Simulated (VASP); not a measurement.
# Mg3Zn2O5 in VASP: further runs

Mg3Zn2O5 is run at these levels: PBE; tasks: single point.

All numbers are computed with VASP 6.6.1; they aren't measurements. Logs are shortened: lines on timing, memory, paths and dates and some standing lists are left out, and cuts for length are marked.

## 1. The cell of the first run

The structure is orthorhombic, space group Immm (No. 71). The conventional cell has a = 3.036 Å, b = 4.282 Å, c = 15.139 Å, α = 90.00°, β = 90.00°, γ = 90.00°. Within 2.8 Å of Mg (site symmetry mm2) lie 6 O at 2.12 to 2.14 Å. Mg (site symmetry mmm) has 6 O at 2.12 to 2.14 Å within 2.8 Å. Zn (site symmetry mm2) has 6 O at 2.14 to 2.17 Å within 2.8 Å. Within 2.8 Å of O (site symmetry mm2) lie 4 Mg at 2.12 to 2.14 Å and 2 Zn at 2.17 Å. O (site symmetry mm2) has 2 Mg at 2.12 Å and 4 Zn at 2.14 to 2.17 Å within 2.8 Å. Within 2.8 Å of O (site symmetry mmm) lie 6 Mg at 2.14 Å.

## 2. Single point, PBE

INCAR

```
SYSTEM = Mg3Zn2O5
PREC     = Accurate       ! precision mode
ENCUT    = 520            ! plane-wave cutoff, eV
EDIFF    = 1E-6           ! SCF threshold, eV
ISMEAR   = 0              ! smearing method
SIGMA    = 0.1            ! smearing width, eV
LREAL    = .False.        ! projectors in reciprocal space
LASPH    = .True.         ! aspherical terms in the spheres
NELM     = 60             ! most SCF steps
ALGO     = Normal         ! electronic algorithm
ISIF     = 2              ! what is computed and relaxed
LWAVE    = .False.        ! write WAVECAR
LCHARG   = .True.         ! write CHGCAR
GGA      = PE             ! functional
LELF     = .True.         ! ELF
LVHAR    = .True.       
NBANDS   = 41             ! bands
```

KPOINTS

```
regular mesh
0
Gamma
  4 4 4
  0 0 0
```

POSCAR

```
Mg3Zn2O5
1.0
    3.0356713429      0.0000000000      0.0000000000
    0.0000000000     -4.2818893867      0.0000000000
   -1.5178356714      2.1409446933     -7.5693468683
Mg Zn O
3 2 5
Direct
    0.5995758602      0.5995758602      0.1991517204
    0.4004241398      0.4004241398      0.8008482796
    1.0000000000      1.0000000000      1.0000000000
    0.1996073784      0.1996073784      0.3992147569
    0.8003926216      0.8003926216      0.6007852431
    0.4025345220      0.9025345220      0.8050690439
    0.1975924360      0.6975924360      0.3951848721
    0.0000000000      0.5000000000      0.0000000000
    0.8024075640      0.3024075640      0.6048151279
    0.5974654780      0.0974654780      0.1949309561
```

Potentials or basis: VASP PAW PBE potentials, release 64 (Mg, Zn, O).

Command:

```
$ cat potpaw_PBE.64/Mg/POTCAR potpaw_PBE.64/Zn/POTCAR potpaw_PBE.64/O/POTCAR > POTCAR
$ mpirun -np 1 vasp_std > vasp.out
```

OUTCAR:

```text
SYSTEM = Mg3Zn2O5
   PREC = Accurate
   ENCUT = 520
   EDIFF = 1E-6
   ISMEAR = 0
   LREAL = .False.
   LASPH = .True.
   NELM = 60
   ISIF = 2
   GGA = PE

 ion  position               nearest neighbor table
   1  0.600  0.600  0.199-   7 2.12   7 2.12   8 2.14   8 2.14  10 2.14  10 2.14   2 3.01   3 3.03
                             3 3.03   3 3.03   3 3.03   4 3.03   4 3.03   4 3.03   4 3.03   5 3.04
   2  0.400  0.400  0.801-   9 2.12   9 2.12   8 2.14   8 2.14   6 2.14   6 2.14   1 3.01   3 3.03
                             3 3.03   3 3.03   3 3.03   5 3.03   5 3.03   5 3.03   5 3.03   4 3.04
   3  0.000  0.000  0.000-  10 2.12   6 2.12  10 2.12   6 2.12   8 2.14   8 2.14   5 3.02   4 3.02
                             2 3.03   1 3.03   2 3.03   1 3.03   2 3.03   1 3.03   1 3.03   2 3.03
   4  0.200  0.200  0.399-   7 2.14   7 2.14  10 2.17  10 2.17   9 2.17   9 2.17   3 3.02   1 3.03
                             1 3.03   1 3.03   1 3.03   5 3.04   5 3.04   5 3.04   5 3.04   2 3.04
   5  0.800  0.800  0.601-   9 2.14   9 2.14   6 2.17   6 2.17   7 2.17   7 2.17   3 3.02   2 3.03
                             2 3.03   2 3.03   2 3.03   4 3.04   4 3.04   4 3.04   4 3.04   1 3.04
   6  0.403  0.903  0.805-   3 2.12   3 2.12   2 2.14   2 2.14   5 2.17   5 2.17
   7  0.198  0.698  0.395-   1 2.12   1 2.12   4 2.14   4 2.14   5 2.17   5 2.17
   8  0.000  0.500  0.000-   1 2.14   2 2.14   1 2.14   2 2.14   3 2.14   3 2.14
   9  0.802  0.302  0.605-   2 2.12   2 2.12   5 2.14   5 2.14   4 2.17   4 2.17
  10  0.597  0.097  0.195-   3 2.12   3 2.12   1 2.14   1 2.14   4 2.17   4 2.17

  LATTYP: Found a body centered orthorhombic cell.
 ALAT       =     3.0356713429
 B/A-ratio  =     1.4105246922
 C/A-ratio  =     4.9869343636

  Lattice vectors:

 A1 = (   1.5178356714,  -2.1409446933,   7.5693468683)
 A2 = (  -1.5178356715,   2.1409446934,   7.5693468683)
 A3 = (  -1.5178356714,  -2.1409446934,  -7.5693468683)

Analysis of symmetry for initial positions (statically):
=====================================================================
 Subroutine PRICEL returns:
 Original cell was already a primitive cell.

 Routine SETGRP: Setting up the symmetry group for a
 body centered orthorhombic supercell.

 Subroutine GETGRP returns: Found  8 space group operations
 (whereof  8 operations were pure point group operations)
 out of a pool of  8 trial point group operations.

The static configuration has the point symmetry D_2h.

Analysis of symmetry for dynamics (positions and initial velocities):
=====================================================================
 Subroutine PRICEL returns:
 Original cell was already a primitive cell.

 Routine SETGRP: Setting up the symmetry group for a
 body centered orthorhombic supercell.

 Subroutine GETGRP returns: Found  8 space group operations
 (whereof  8 operations were pure point group operations)
 out of a pool of  8 trial point group operations.

The dynamic configuration has the point symmetry D_2h.

 Subroutine INISYM returns: Found  8 space group operations
 (whereof  8 operations are pure point group operations),
 and found     1 'primitive' translations

----------------------------------------------------------------------------------------

                                     Primitive cell

  volume of cell :      98.3895

  direct lattice vectors                    reciprocal lattice vectors
     3.035671343  0.000000000  0.000000000     0.329416425  0.000000000 -0.066055897
     0.000000000 -4.281889387  0.000000000     0.000000000 -0.233541764 -0.066055897
    -1.517835671  2.140944693 -7.569346868     0.000000000  0.000000000 -0.132111795

  length of vectors
     3.035671343  4.281889387  8.011396964     0.335974050  0.242703805  0.132111795

  position of ions in fractional coordinates (direct lattice)
     0.599575860  0.599575860  0.199151720
     0.400424140  0.400424140  0.800848280
     0.000000000  0.000000000  0.000000000
     0.199607378  0.199607378  0.399214757
     0.800392622  0.800392622  0.600785243
     0.402534522  0.902534522  0.805069044
     0.197592436  0.697592436  0.395184872
     0.000000000  0.500000000  0.000000000
     0.802407564  0.302407564  0.604815128
     0.597465478  0.097465478  0.194930956

  ion indices of the primitive-cell ions
   primitive index   ion index
                 1           1
                 2           2
                 3           3
                 4           4
                 5           5
                 6           6
                 7           7
                 8           8
                 9           9
                10          10

----------------------------------------------------------------------------------------

 KPOINTS: regular mesh

Automatic generation of k-mesh.
 Grid dimensions read from file:
 generate k-points for:    4    4    4

 Generating k-lattice:

  Cartesian coordinates                     Fractional coordinates (reciprocal lattice)
     0.082354106  0.000000000 -0.016513974     0.250000000  0.000000000  0.000000000
     0.000000000 -0.058385441 -0.016513974     0.000000000  0.250000000  0.000000000
     0.000000000  0.000000000 -0.033027949     0.000000000  0.000000000  0.250000000

  Length of vectors
     0.083993513  0.060675951  0.033027949

  Shift w.r.t. Gamma in fractional coordinates (k-lattice)
     0.000000000  0.000000000  0.000000000

 Subroutine IBZKPT returns following result:
 ===========================================

 Found     18 irreducible k-points:

 Following reciprocal coordinates:
            Coordinates               Weight
  0.000000  0.000000  0.000000      1.000000
  0.250000  0.000000 -0.000000      4.000000
  0.500000  0.000000 -0.000000      2.000000
  0.000000  0.250000  0.000000      4.000000
  0.250000  0.250000  0.000000      8.000000
  0.500000  0.250000  0.000000      8.000000
[... 10 lines left out ...]
  0.500000  0.500000  0.250000      2.000000
  0.000000  0.000000  0.500000      1.000000
   k-points           NKPTS =     18   k-points in BZ     NKDIM =     18   number of bands    NBANDS=     41
   number of dos      NEDOS =    301   number of ions     NIONS =     10
   total plane-waves  NPLWV =  46080
   dimension x,y,z NGX =    24 NGY =   32 NGZ =   60
   dimension x,y,z NGXF=    48 NGYF=   64 NGZF=  120
   ions per type =               3   2   5
   NGX,Y,Z   is equivalent  to a cutoff of  13.14, 12.42, 12.45 a.u.
   NGXF,Y,Z  is equivalent  to a cutoff of  26.29, 24.85, 24.90 a.u.
 SYSTEM =  Mg3Zn2O5
   PREC   = accura    normal or accurate (medium, high low for compatibility)
   ISTART =      0    job   : 0-new  1-cont  2-samecut
   ICHARG =      2    charge: 1-file 2-atom 10-const
   ISPIN  =      1    spin polarized calculation?
   LNONCOLLINEAR =      F non collinear calculations
   LSORBIT =      F    spin-orbit coupling
   LASPH  =      T    aspherical Exc in radial PAW
   ENCUT  =  520.0 eV  38.22 Ry    6.18 a.u.   5.64  7.96 14.90*2*pi/ulx,y,z
   NELM   =     60;   NELMIN=  2; NELMDL= -5     # of ELM steps
   EDIFF  = 0.1E-05   stopping-criterion for ELM
   LREAL  =      F    real-space projection
   EDIFFG = 0.1E-04   stopping-criterion for IOM
   NSW    =      0    number of steps for IOM
   IBRION =     -1    ionic relax: 0-MD 1-quasi-New 2-CG
   NFREE  =      0    steps in history (QN), initial steepest desc. (CG)
   ISIF   =      2    stress and relaxation
   ISYM   =      2    0-nonsym 1-usesym 2-fastsym
   POTIM  = 0.5000    time-step for ionic-motion
   TEBEG  =    0.0;   TEEND  =   0.0 temperature during run
   PSTRESS=    0.0 pullay stress
   NELECT =      60.0000    total number of electrons
   NUPDOWN=      -1.0000    fix difference up-down
   EMIN   =  10.00;   EMAX   =-10.00  energy-range for DOS
   EFERMI =   0.00;   METHOD = LEGACY
   ISMEAR =     0;   SIGMA  =   0.10  broadening in eV -4-tet -1-fermi 0-gaus
   EFERMI_NEDOS =   21; number of points for ismear=-14 and -15
   IALGO  =     38    algorithm
   IMIX   =      4    mixing-type and parameters
     AMIX     =   0.40;   BMIX     =  1.00
     AMIX_MAG =   1.60;   BMIX_MAG =  1.00
  volume/ion in A,a.u.               =       9.84        66.40
  Fermi-wavevector in a.u.,A,eV,Ry     =   1.388276  2.623461 26.222636  1.927309
  Thomas-Fermi vector in A             =   2.512417
   LORBIT       =      0    0 simple, 1 ext, 2 COOP (PROOUT), +10 PAW based schemes
   GGA     = PE    functional components
   LHFCALC =     F    Hartree Fock is set to
   AEXX    =    0.0000 exact exchange contribution
   IVDW    =     0    specifies the selected vdW correction
   LEPSILON=     F    determine dielectric tensor
   LRPA    =     F    only Hartree local field effects (RPA)
 non-spin polarized calculation
 Gauss-broadening in eV      SIGMA  =   0.10
  energy-cutoff  :      520.00
  volume of cell :       98.39
 maximum number of plane-waves:      2668
 NGX is ok and might be reduce to    24

 number of electron      59.9999988 magnetization

 Free energy of the ion-electron system (eV)
  ---------------------------------------------------
  ext. energy  EPLUGINS =         0.00000000
  ---------------------------------------------------
  free energy    TOTEN  =       -53.00867710 eV

  energy without entropy =      -53.00867710  energy(sigma->0) =      -53.00867710

 E-fermi :   3.3483     XC(G=0): -11.4097

 val. band max:        2.8458835760   @ k =   0.2500   0.5000   0.0000
 cond. band min:       5.3794542113   @ k =   0.0000   0.0000   0.0000
 fundamental gap:      2.5335706353
 Fermi energy:         3.3482779323

 k-point     1 :       0.0000    0.0000    0.0000
  band No.  band energies     occupation
      1     -14.8920      2.00000
      2     -14.0285      2.00000
      3     -13.9741      2.00000
      4     -13.5039      2.00000
      5     -13.2455      2.00000
      6      -2.3544      2.00000
[... 33 lines left out ...]
     40      14.6186      0.00000
     41      14.8191      0.00000

 k-point     2 :       0.2500    0.0000   -0.0000
  band No.  band energies     occupation
      1     -14.4925      2.00000
      2     -13.9225      2.00000
      3     -13.7036      2.00000
      4     -13.4438      2.00000
      5     -13.2203      2.00000
      6      -2.2445      2.00000
[... 33 lines left out ...]
     40      13.9382      0.00000
     41      14.2856      0.00000

 k-point     3 :       0.5000    0.0000   -0.0000
  band No.  band energies     occupation
      1     -13.7996      2.00000
      2     -13.7813      2.00000
      3     -13.5880      2.00000
      4     -13.4204      2.00000
      5     -13.2832      2.00000
      6      -2.4993      2.00000
[... 33 lines left out ...]
     40      13.9317      0.00000
     41      13.9370      0.00000

 k-point     4 :       0.0000    0.2500    0.0000
  band No.  band energies     occupation
      1     -14.6706      2.00000
      2     -14.0307      2.00000
      3     -13.8121      2.00000
      4     -13.6290      2.00000
      5     -13.4019      2.00000
      6      -2.7907      2.00000
[... 561 lines left out ...]
     40      14.5112      0.00000
     41      15.7409      0.00000

 k-point    17 :       0.5000    0.5000    0.2500
  band No.  band energies     occupation
      1     -13.6914      2.00000
      2     -13.6747      2.00000
      3     -13.5291      2.00000
      4     -13.3718      2.00000
      5     -13.2286      2.00000
      6      -3.2332      2.00000
[... 33 lines left out ...]
     40      14.2953      0.00000
     41      14.3579      0.00000

 k-point    18 :       0.0000    0.0000    0.5000
  band No.  band energies     occupation
      1     -14.7280      2.00000
      2     -14.4946      2.00000
      3     -13.6409      2.00000
      4     -13.4974      2.00000
      5     -13.2746      2.00000
      6      -2.5360      2.00000
[... 33 lines left out ...]
     40      14.1402      0.00000
     41      14.8441      0.00000

------------------------ aborting loop because EDIFF is reached ----------------------------------------

  FORCE on cell =-STRESS in cart. coord.  units (eV):
  Direction    XX          YY          ZZ          XY          YZ          ZX
  --------------------------------------------------------------------------------------
  -------------------------------------------------------------------------------------
  Total        0.0368578     -0.0771743     -0.0719658     -0.0000000     -0.0000000      0.0000000
  in kB        0.6001940     -1.2567087     -1.1718941     -0.0000000     -0.0000000      0.0000000
  external PRESSURE =      -0.6094696 kB  Pullay stress =       0.0000000 kB

 VOLUME and BASIS-vectors are now :
 -----------------------------------------------------------------------------
  energy-cutoff  :      520.00
  volume of cell :       98.39
      direct lattice vectors                 reciprocal lattice vectors
     3.035671343  0.000000000  0.000000000     0.329416425  0.000000000 -0.066055897
     0.000000000 -4.281889387  0.000000000     0.000000000 -0.233541764 -0.066055897
    -1.517835671  2.140944693 -7.569346868     0.000000000  0.000000000 -0.132111795

 POSITION                                       TOTAL-FORCE (eV/Angst)
 -----------------------------------------------------------------------------------
      1.51784     -2.14094     -1.50745        -0.000000      0.000000      0.005521
      0.00000     -0.00000     -6.06190         0.000000     -0.000000     -0.005521
      0.00000      0.00000      0.00000         0.000000      0.000000      0.000000
     -0.00000      0.00000     -3.02179        -0.000000      0.000000      0.004176
      1.51784     -2.14094     -4.54755         0.000000     -0.000000     -0.004176
      0.00000     -2.14094     -6.09385         0.000000     -0.000000     -0.063919
     -0.00000     -2.14094     -2.99129        -0.000000      0.000000      0.061063
      0.00000     -2.14094      0.00000         0.000000     -0.000000      0.000000
      1.51784     -0.00000     -4.57806         0.000000     -0.000000     -0.061063
      1.51784      0.00000     -1.47550        -0.000000      0.000000      0.063919
 -----------------------------------------------------------------------------------
    total drift:                               -0.000000     -0.000000     -0.000000

  FREE ENERGIE OF THE ION-ELECTRON SYSTEM (eV)
  ---------------------------------------------------
  free  energy   TOTEN  =       -53.0086771020 eV

  energy  without entropy=      -53.0086771020  energy(sigma->0) =      -53.00867710
```

It took 75 s on 1 thread of Intel Xeon Platinum 8259CL at 2.50GHz (Skylake/Cascade Lake), shared host; peak memory 0.23 GiB.

Results:

```yaml
Free_energy: -53.0087 eV
Pressure: -0.1 GPa
Largest_force: 0.064 eV/Å
Band_gap_on_the_k_mesh: 2.53 eV (least direct gap 2.77 eV)
```

Forces in eV/Å, atoms in the order of the input:
```
Mg   0.000  0.000  0.006
Mg   0.000  0.000 -0.006
Mg   0.000  0.000  0.000
Zn   0.000  0.000  0.004
Zn   0.000  0.000 -0.004
O    0.000  0.000 -0.064
O    0.000  0.000  0.061
O    0.000  0.000  0.000
O    0.000  0.000 -0.061
O    0.000  0.000  0.064
```

Caveat: the k points lie up to 0.53 Å⁻¹ apart. A k mesh can miss the band edges.

## 3. Single point, PBE

INCAR

```
PREC = Accurate
ENCUT = 520
EDIFF = 1E-7
ISMEAR = 0
SIGMA = 0.1
LREAL = F
LASPH = T
NELM = 80
ALGO = Normal
ISIF = 2
LWAVE = F
LCHARG = T
GGA = PE
LELF = T
LVHAR = T
NBANDS = 41
```

KPOINTS

```
regular mesh
0
Gamma
  4 4 4
```

POSCAR

```
Mg3Zn2O5
1.0
    3.0373750782     -0.0002301023      0.0011868658
    0.0003557533     -4.2814742919      0.0022575277
   -1.5218680702      2.1447875297     -7.5711925665
Mg Zn O
3 2 5
Direct
    0.5996650175      0.5996334926      0.1991280002
    0.4003281683      0.4003758506      0.8008706382
    1.0000019744      1.0000013950      0.9999991357
    0.1997051173      0.1996528764      0.3991860160
    0.8004507050      0.8003599835      0.6008098626
    0.4023281866      0.9025187793      0.8051550741
    0.1977353058      0.6976045199      0.3951269791
   -0.0000057172      0.4999965463      0.0000009603
    0.8021531147      0.3023896399      0.6048767109
    0.5976381273      0.0974669165      0.1948466229
```

Potentials or basis: VASP PAW PBE potentials, release 64 (Mg, Zn, O).

Command:

```
$ cat potpaw_PBE.64/Mg/POTCAR potpaw_PBE.64/Zn/POTCAR potpaw_PBE.64/O/POTCAR > POTCAR
$ mpirun -np 1 vasp_std > vasp.out
```

Wall time 2.4 min (1 thread of Intel Xeon Platinum 8259CL at 2.50GHz (Skylake/Cascade Lake), shared host); peak memory 0.27 GiB.

The run converged. Its results:

```yaml
Free_energy: -53.0088 eV
Pressure: -0.1 GPa
Largest_force: 0.055 eV/Å
Band_gap_on_the_k_mesh: 2.53 eV (least direct gap 2.77 eV)
```

Forces in eV/Å, atoms in the order of the input:
```
Mg   0.000  0.000  0.007
Mg   0.000  0.000 -0.007
Mg   0.000  0.000  0.000
Zn   0.000  0.001  0.004
Zn  -0.001 -0.001 -0.005
O    0.001 -0.001 -0.055
O    0.001 -0.001  0.055
O    0.000  0.000  0.000
O    0.001  0.000 -0.055
O    0.000  0.000  0.055
```

Stress tensor (GPa, compression positive):
```
-0.09  0.02 -0.04
 0.02 -0.16  0.12
-0.04  0.12 -0.13
```

Levels at points of the mesh, in eV from the valence-band top:
```
           k point  band 26  band 27  band 28  band 29  band 30  band 31  band 32  band 33  band 34  band 35
(0.00, 0.00, 0.00)    -0.66    -0.60    -0.57    -0.38    -0.24     2.53     5.88     6.90     7.77     8.80
(0.50, 0.00, 0.00)    -1.88    -1.71    -1.57    -0.68    -0.47     5.80     6.01     8.46     8.65     9.38
(0.00, 0.50, 0.00)    -1.02    -0.37    -0.34    -0.12    -0.06     5.92     5.96     6.57     6.70     7.46
(0.50, 0.50, 0.00)    -1.23    -0.99    -0.30    -0.20    -0.14     6.48     7.35     8.03     8.13     8.52
(0.00, 0.00, 0.50)    -1.08    -0.85    -0.63    -0.53    -0.11     3.68     4.67     6.49     8.82     9.13
(0.50, 0.00, 0.50)    -1.88    -1.71    -1.57    -0.68    -0.47     5.80     6.01     8.46     8.65     9.38
(0.00, 0.50, 0.50)    -1.02    -0.37    -0.34    -0.12    -0.06     5.92     5.96     6.57     6.69     7.46
(0.50, 0.50, 0.50)    -1.23    -0.99    -0.30    -0.20    -0.14     6.48     7.35     8.03     8.13     8.52
```

Caveat: the k points lie up to 0.53 Å⁻¹ apart. A k mesh can miss the band edges.

(Part 1 of 2 ends here.)
